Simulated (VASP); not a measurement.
# TiH5 (P-62m) in VASP: relaxation of cell and atoms with PBE

Aim: the relaxation of cell and atoms of TiH5 with PBE.

All numbers are computed with VASP 6.6.1; they aren't measurements. Logs are shortened: lines on timing, memory, paths and dates and some standing lists are left out, and cuts for length are marked.

**1. The cell of the first run**

The structure is hexagonal, space group P-62m (No. 189). Conventional cell: a = 3.932 Å, b = 3.932 Å, c = 3.909 Å, α = 90.00°, β = 90.00°, γ = 120.00°. Within 3.0 Å of Ti (site symmetry -62m) lie 12 H at 2.27 to 2.35 Å. Within 3.0 Å of H (site symmetry m2m) lie 10 H at 2.25 to 2.36 Å and 2 Ti at 2.35 Å. H (site symmetry -6) has 9 H at 2.27 to 2.36 Å and 3 Ti at 2.27 Å within 3.0 Å.

The cell was generated, and may not be a known phase.

**2. Relaxation of cell and atoms, PBE**

INCAR

```
PREC = Accurate
ENCUT = 500
EDIFF = 1E-7
ISMEAR = 0
SIGMA = 0.2
LREAL = F
LASPH = T
NELM = 120
ALGO = Normal
ISIF = 3
LWAVE = F
LCHARG = F
GGA = PE
IBRION = 2
NSW = 36
EDIFFG = -0.08
GGA_COMPAT = F
NELMIN = 4
```

KPOINTS

```
regular mesh
0
Gamma
  5 5 4
```

POSCAR

```
TiH5
1.0
    3.9318520100      0.0000000000      0.0000000000
   -1.9659260000      3.4050837200      0.0000000000
    0.0000000000      0.0000000000      3.9089048800
Ti H
1 5
Direct
    0.0000000000      0.0000000000      0.5000000000
    0.6700041300      0.0000000000      0.0000000000
    0.3299958700      0.3299958700      0.0000000000
    0.0000000000      0.6700041300      0.0000000000
    0.6666666700      0.3333333300      0.5000000000
    0.3333333300      0.6666666700      0.5000000000
```

Potentials or basis: VASP PAW PBE potentials, release 64 (Ti_sv, H).

Started as:

```sh
cat potpaw_PBE.64/Ti_sv/POTCAR potpaw_PBE.64/H/POTCAR > POTCAR
mpirun -np 1 vasp_std > vasp.out
```

OUTCAR:

```text
PREC = Accurate
   ENCUT = 500
   EDIFF = 1E-7
   ISMEAR = 0
   LREAL = F
   LASPH = T
   NELM = 120
   ISIF = 3
   GGA = PE
   IBRION = 2
   NSW = 36
   EDIFFG = -0.08
   NELMIN = 4

 ion  position               nearest neighbor table
   1  0.000  0.000  0.500-
   2  0.670  0.000  0.000-
   3  0.330  0.330  0.000-
   4  0.000  0.670  0.000-
   5  0.667  0.333  0.500-
   6  0.333  0.667  0.500-

  LATTYP: Found a hexagonal cell.
 ALAT       =     3.9318520100
 C/A-ratio  =     0.9941637859

  Lattice vectors:

 A1 = (   3.9318520100,   0.0000000000,   0.0000000000)
 A2 = (  -1.9659260000,   3.4050837200,   0.0000000000)
 A3 = (   0.0000000000,   0.0000000000,   3.9089048800)

Analysis of symmetry for initial positions (statically):
=====================================================================
 Subroutine PRICEL returns:
 Original cell was already a primitive cell.

 Routine SETGRP: Setting up the symmetry group for a
 hexagonal supercell.

 Subroutine GETGRP returns: Found 12 space group operations
 (whereof 12 operations were pure point group operations)
 out of a pool of 24 trial point group operations.

The static configuration has the point symmetry D_3h.

Analysis of symmetry for dynamics (positions and initial velocities):
=====================================================================
 Subroutine PRICEL returns:
 Original cell was already a primitive cell.

 Routine SETGRP: Setting up the symmetry group for a
 hexagonal supercell.

 Subroutine GETGRP returns: Found 12 space group operations
 (whereof 12 operations were pure point group operations)
 out of a pool of 24 trial point group operations.

The dynamic configuration has the point symmetry D_3h.

 Subroutine INISYM returns: Found 12 space group operations
 (whereof 12 operations are pure point group operations),
 and found     1 'primitive' translations

----------------------------------------------------------------------------------------

                                     Primitive cell

  volume of cell :      52.3335

  direct lattice vectors                    reciprocal lattice vectors
     3.931852010  0.000000000  0.000000000     0.254333072  0.146839267  0.000000000
    -1.965926000  3.405083720  0.000000000     0.000000000  0.293678535  0.000000000
     0.000000000  0.000000000  3.908904880     0.000000000  0.000000000  0.255826128

  length of vectors
     3.931852010  3.931852004  3.908904880     0.293678535  0.293678535  0.255826128

  position of ions in fractional coordinates (direct lattice)
     0.000000000  0.000000000  0.500000000
     0.670004130  0.000000000  0.000000000
     0.329995870  0.329995870  0.000000000
     1.000000000  0.670004130  0.000000000
     0.666666670  0.333333330  0.500000000
     0.333333330  0.666666670  0.500000000

  ion indices of the primitive-cell ions
   primitive index   ion index
                 1           1
                 2           2
                 3           3
                 4           4
                 5           5
                 6           6

----------------------------------------------------------------------------------------

 KPOINTS: regular mesh

Automatic generation of k-mesh.
 Grid dimensions read from file:
 generate k-points for:    5    5    4

 Generating k-lattice:

  Cartesian coordinates                     Fractional coordinates (reciprocal lattice)
     0.050866614  0.029367853  0.000000000     0.200000000 -0.000000000  0.000000000
     0.000000000  0.058735707  0.000000000     0.000000000  0.200000000  0.000000000
     0.000000000  0.000000000  0.063956532     0.000000000  0.000000000  0.250000000

  Length of vectors
     0.058735707  0.058735707  0.063956532

  Shift w.r.t. Gamma in fractional coordinates (k-lattice)
     0.000000000  0.000000000  0.000000000

 Subroutine IBZKPT returns following result:
 ===========================================

 Found     15 irreducible k-points:

 Following reciprocal coordinates:
            Coordinates               Weight
  0.000000  0.000000  0.000000      1.000000
  0.200000  0.000000  0.000000      6.000000
  0.400000  0.000000  0.000000      6.000000
  0.200000  0.200000  0.000000      6.000000
  0.400000  0.200000  0.000000      6.000000
  0.000000  0.000000  0.250000      2.000000
  0.200000  0.000000  0.250000     12.000000
  0.400000  0.000000  0.250000     12.000000
  0.200000  0.200000  0.250000     12.000000
  0.400000  0.200000  0.250000     12.000000
  0.000000  0.000000  0.500000      1.000000
  0.200000  0.000000  0.500000      6.000000
  0.400000  0.000000  0.500000      6.000000
  0.200000  0.200000  0.500000      6.000000
  0.400000  0.200000  0.500000      6.000000
   k-points           NKPTS =     15   k-points in BZ     NKDIM =     15   number of bands    NBANDS=     12
   number of dos      NEDOS =    301   number of ions     NIONS =      6
   total plane-waves  NPLWV =  27000
   dimension x,y,z NGX =    30 NGY =   30 NGZ =   30
   dimension x,y,z NGXF=    60 NGYF=   60 NGZF=   60
   ions per type =               1   5
   NGX,Y,Z   is equivalent  to a cutoff of  12.68, 12.68, 12.76 a.u.
   NGXF,Y,Z  is equivalent  to a cutoff of  25.37, 25.37, 25.52 a.u.
 SYSTEM =  unknown system
   PREC   = accura    normal or accurate (medium, high low for compatibility)
   ISTART =      0    job   : 0-new  1-cont  2-samecut
   ICHARG =      2    charge: 1-file 2-atom 10-const
   ISPIN  =      1    spin polarized calculation?
   LNONCOLLINEAR =      F non collinear calculations
   LSORBIT =      F    spin-orbit coupling
   LASPH  =      T    aspherical Exc in radial PAW
   ENCUT  =  500.0 eV  36.75 Ry    6.06 a.u.   7.17  7.17  7.13*2*pi/ulx,y,z
   NELM   =    120;   NELMIN=  4; NELMDL= -5     # of ELM steps
   EDIFF  = 0.1E-06   stopping-criterion for ELM
   LREAL  =      F    real-space projection
   EDIFFG = -.8E-01   stopping-criterion for IOM
   NSW    =     36    number of steps for IOM
   IBRION =      2    ionic relax: 0-MD 1-quasi-New 2-CG
   NFREE  =      1    steps in history (QN), initial steepest desc. (CG)
   ISIF   =      3    stress and relaxation
   ISYM   =      2    0-nonsym 1-usesym 2-fastsym
   POTIM  = 0.5000    time-step for ionic-motion
   TEBEG  =    0.0;   TEEND  =   0.0 temperature during run
   PSTRESS=    0.0 pullay stress
   NELECT =      17.0000    total number of electrons
   NUPDOWN=      -1.0000    fix difference up-down
   EMIN   =  10.00;   EMAX   =-10.00  energy-range for DOS
   EFERMI =   0.00;   METHOD = LEGACY
   ISMEAR =     0;   SIGMA  =   0.20  broadening in eV -4-tet -1-fermi 0-gaus
   EFERMI_NEDOS =   21; number of points for ismear=-14 and -15
   IALGO  =     38    algorithm
   IMIX   =      4    mixing-type and parameters
     AMIX     =   0.40;   BMIX     =  1.00
     AMIX_MAG =   1.60;   BMIX_MAG =  1.00
  volume/ion in A,a.u.               =       8.72        58.86
  Fermi-wavevector in a.u.,A,eV,Ry     =   1.125376  2.126653 17.231397  1.266472
  Thomas-Fermi vector in A             =   2.262053
   LORBIT       =      0    0 simple, 1 ext, 2 COOP (PROOUT), +10 PAW based schemes
   GGA     = PE    functional components
   LHFCALC =     F    Hartree Fock is set to
   AEXX    =    0.0000 exact exchange contribution
   IVDW    =     0    specifies the selected vdW correction
   LEPSILON=     F    determine dielectric tensor
   LRPA    =     F    only Hartree local field effects (RPA)
 conjugate gradient relaxation of ions
 non-spin polarized calculation
 Gauss-broadening in eV      SIGMA  =   0.20
  energy-cutoff  :      500.00
  volume of cell :       52.33
 maximum number of plane-waves:      1341
 NGX is ok and might be reduce to    30

--------------------------------------- Ionic step        1  -------------------------------------------

 number of electron      17.0000007 magnetization

 Free energy of the ion-electron system (eV)
  ---------------------------------------------------
  ext. energy  EPLUGINS =         0.00000000
  ---------------------------------------------------
  free energy    TOTEN  =       -20.95266898 eV

  energy without entropy =      -20.92534315  energy(sigma->0) =      -20.93900606

 E-fermi :   1.2988     XC(G=0):  -9.2374

 val. band max:        1.2021573068   @ k =   0.2000   0.0000   0.0000
 cond. band min:       1.3401174328   @ k =   0.2000   0.0000   0.2500
 fundamental gap:      0.1379601260
 Fermi energy:         1.2987682844

 k-point     1 :       0.0000    0.0000    0.0000
  band No.  band energies     occupation
      1     -56.4790      2.00000
      2     -32.6785      2.00000
      3     -32.6785      2.00000
      4     -32.5899      2.00000
      5      -6.5001      2.00000
      6      -1.6039      2.00000
      7       1.0895      1.86112
      8       1.0895      1.86112
      9       2.2629      0.00000
     10       2.3725      0.00000
     11       2.3725      0.00000
     12       3.5837      0.00000
[... 245 lines left out ...]
  energy  without entropy=      -20.9253431468  energy(sigma->0) =      -20.93900606

--------------------------------------- Ionic step        2  -------------------------------------------

 number of electron      16.9999999 magnetization

 E-fermi :   2.6403     XC(G=0): -10.0471

 val. band max:        2.5999055169   @ k =   0.2000   0.2000   0.0000
 cond. band min:       2.6542124933   @ k =   0.2000   0.0000   0.2500
 fundamental gap:      0.0543069764
 Fermi energy:         2.6402991605

 k-point     1 :       0.0000    0.0000    0.0000
  band No.  band energies     occupation
      1     -54.6437      2.00000
      2     -30.8732      2.00000
      3     -30.8732      2.00000
      4     -30.7264      2.00000
      5      -6.4114      2.00000
      6      -0.6433      2.00000
      7       2.3418      1.96520
      8       2.3418      1.96520
      9       3.7805      0.00000
     10       4.2123      0.00000
     11       4.2123      0.00000
     12       5.4982      0.00000
[... 485 lines left out ...]
  energy  without entropy=      -24.0698269582  energy(sigma->0) =      -24.07789749

--------------------------------------- Ionic step        9  -------------------------------------------

 number of electron      17.0000000 magnetization

 Free energy of the ion-electron system (eV)
  ---------------------------------------------------
  ext. energy  EPLUGINS =         0.00000000
  ---------------------------------------------------
  free energy    TOTEN  =       -24.09018430 eV

  energy without entropy =      -24.07466582  energy(sigma->0) =      -24.08242506

 E-fermi :   4.5861     XC(G=0): -11.1723

 val. band max:        4.5093788347   @ k =   0.2000   0.0000   0.2500
 cond. band min:       4.8746877273   @ k =   0.2000   0.2000   0.0000
 fundamental gap:      0.3653088926
 Fermi energy:         4.5861362883

 k-point     1 :       0.0000    0.0000    0.0000
  band No.  band energies     occupation
      1     -51.7436      2.00000
      2     -28.0351      2.00000
      3     -28.0351      2.00000
      4     -27.7578      2.00000
      5      -6.0871      2.00000
      6       0.8727      2.00000
      7       4.0981      1.99944
      8       4.0981      1.99944
      9       5.9479      0.00000
     10       7.1736      0.00000
     11       7.1736      0.00000
     12       8.4030      0.00000
[... 241 lines left out ...]
  FREE ENERGIE OF THE ION-ELECTRON SYSTEM (eV)
  ---------------------------------------------------
  free  energy   TOTEN  =       -24.0901843003 eV

  energy  without entropy=      -24.0746658163  energy(sigma->0) =      -24.08242506

 reached required accuracy - stopping structural energy minimisation
```

Wall time 93 s (1 thread of Intel Xeon 8481C, shared host); peak memory 0.18 GiB.

What came out:

```
Free energy                           : -24.0902 eV
Relaxed volume                        : 5.28 Å³/atom
Relaxed cell                          : a = 3.466 Å, b = 3.466 Å, c = 3.042 Å, α = 90.00°, β = 90.00°, γ = 120.00°
Space group after relaxing (to 0.1 Å) : P-62m (No. 189)
Pressure after relaxing               : 0.4 GPa
Largest force after relaxing          : 0.060 eV/Å
Band gap on the k mesh                : zero (an odd number of electrons rules out a gap without spin polarisation)
```

Forces on the atoms (eV/Å):
```
Ti   0.000  0.000  0.000
H    0.060  0.000  0.000
H   -0.030 -0.052  0.000
H   -0.030  0.052  0.000
H    0.000  0.000  0.000
H    0.000  0.000  0.000
```

Final structure:
```
CELL_PARAMETERS angstrom
3.46642 0.00000 0.00000
-1.73321 3.00200 0.00000
0.00000 0.00000 3.04217
ATOMIC_POSITIONS crystal
Ti 0.00000 0.00000 0.50000
H 0.70126 0.00000 0.00000
H 0.29874 0.29874 0.00000
H 0.00000 0.70126 0.00000
H 0.66667 0.33333 0.50000
H 0.33333 0.66667 0.50000
```

Levels at points of the mesh, in eV from the Fermi level:
```tsv
k point	band 5	band 6	band 7	band 8	band 9	band 10	band 11	band 12
(0.00, 0.00, 0.00)	-10.67	-3.71	-0.49	-0.49	1.36	2.59	2.59	3.82
(0.00, 0.00, 0.50)	-6.97	-6.89	-1.15	-1.15	0.98	0.98	2.20	4.11
```

Caveat: the k points lie up to 0.52 Å⁻¹ apart in the final cell, too coarse for converged energies and pressures of a metal; the volume moved by over 15 % at a fixed basis, so the end points are rough; an odd number of electrons without spin polarisation forces a metal; a magnetic or distorted state may lie lower; the relaxation stopped at a loose force limit of 0.08 eV/Å, so its end isn't a converged minimum.

The gap in the log of VASP goes by the Fermi energy; the results here count the filled bands.